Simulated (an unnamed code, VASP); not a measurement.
# Zn4SeS3 in VASP and in the unnamed code

The input INCAR:

```
SYSTEM = Zn4SeS3
ALGO = Normal
EDIFF = 1E-6
ENCUT = 520
GGA = PE
ISIF = 2
ISMEAR = 0
LASPH = .TRUE.
LCHARG = .FALSE.
LREAL = .FALSE.
LWAVE = .FALSE.
NBANDS = 46
NELM = 100
PREC = Accurate
SIGMA = 0.02
```

KPOINTS

```
k-points
0
G
  8 8 8
  0 0 0
```

Contents of POSCAR:

```
Zn4SeS3
1.0
   -2.7579711000      2.7579711000      5.5128443000
    2.7579711000     -2.7579711000      5.5128443000
    2.7579711000      2.7579711000     -5.5128443000
Zn Se S
4 1 3
Direct
    0.3701030000      0.8863950000      0.0000000000
    0.1136050000      0.1136050000      0.4837080000
    0.8863950000      0.3701030000      0.0000000000
    0.6298970000      0.6298970000      0.5162920000
    0.5000000000      0.5000000000      0.0000000000
    0.7500000000      0.2500000000      0.5000000000
    0.2500000000      0.7500000000      0.5000000000
    0.0000000000      0.0000000000      0.0000000000
```

Input for the unnamed code:

```yaml
crystal:
  lattice:
    - [-2.7579711, 2.7579711, 5.5128443]
    - [2.7579711, -2.7579711, 5.5128443]
    - [2.7579711, 2.7579711, -5.5128443]
  atoms:
    - { symbol: Zn, position: [0.370103, 0.886395, 0.0] }
    - { symbol: Zn, position: [0.113605, 0.113605, 0.483708] }
    - { symbol: Zn, position: [0.886395, 0.370103, 0.0] }
    - { symbol: Zn, position: [0.629897, 0.629897, 0.516292] }
    - { symbol: Se, position: [0.5, 0.5, 0.0] }
    - { symbol: S, position: [0.75, 0.25, 0.5] }
    - { symbol: S, position: [0.25, 0.75, 0.5] }
    - { symbol: S, position: [0.0, 0.0, 0.0] }
basis:
  ecutwfc: 420
kpoints:
  mp_grid: { grid: [8, 8, 8] }
  band_path:
    path:
      - [[0.0, 0.0, 0.0], [0.0, 0.0, 0.5], [0.25, 0.25, 0.25], [0.0, 0.5, 0.0], [0.0, 0.0, 0.0], [0.5, 0.5, -0.5], [0.31257026, 0.68742974, -0.31257026]]
      - [[-0.31257026, 0.31257026, 0.31257026], [0.0, 0.0, 0.0]]
      - [[0.0, 0.0, 0.5], [-0.12514053, 0.12514053, 0.5]]
      - [[0.5, 0.5, -0.12514053], [0.5, 0.5, -0.5]]
    npoints: 14
hamiltonian:
  xc: pbe
scf:
  occupations: { method: gaussian, width: 0.02 }
  n_extra_bands: 20
output:
  forces: true
  stress: true
  eigenvalues: true
  populations: true
  dos: { projected: true, de: 0.02, nscf_kmesh: { grid: [12, 12, 12] } }
  bader: true
  write_density: true
  write_potential: true
  elf: true
  volumetric_format: npy
```

Alike in both runs: task single point; functional PBE; k mesh 8 × 8 × 8; occupations gaussian, width 0.02 eV; no spin polarisation.

|  | VASP | unnamed code |
| --- | --- | --- |
| version | VASP 6.6.1 | unnamed code |
| potentials or method | VASP PAW PBE potentials, release 64 (Zn, Se, S) | scalar-relativistic, plane waves, PAW |
| plane-wave cutoff (eV) | 520 | 420 |
| valence electrons in the cell | 72 | 82 |

```tsv
	VASP	unnamed code	unnamed code less VASP
gap on the k mesh at the Fermi level (eV)	1.77	1.76	-0.003
least direct gap on the mesh (eV)	1.77	1.76	-0.003
pressure (GPa)	0.2	0.0	-0.16
```

VASP's potentials hold 72 valence electrons a cell and the unnamed code's 82, so a difference there can come from the potentials and not from the codes.

Time and hardware:

|  | VASP | unnamed code |
| --- | --- | --- |
| wall time | not given | 50 s |
| run on | 1 core | 4 threads |
| processor | AMD EPYC 9755 | Intel Xeon 6975P-C (Granite Rapids) |
| launch command | `mpirun -np 1 vasp_std > vasp.out` | `dft run input.yaml --threads 4 --pin off --max-ram 8192MiB --backend cpu --events-out ev --progress --plain --runs-dir out` |

Each time is that of a single run on a host shared with other jobs, which can slow it. A time includes anything else that the run computed. The unnamed code was a development build.
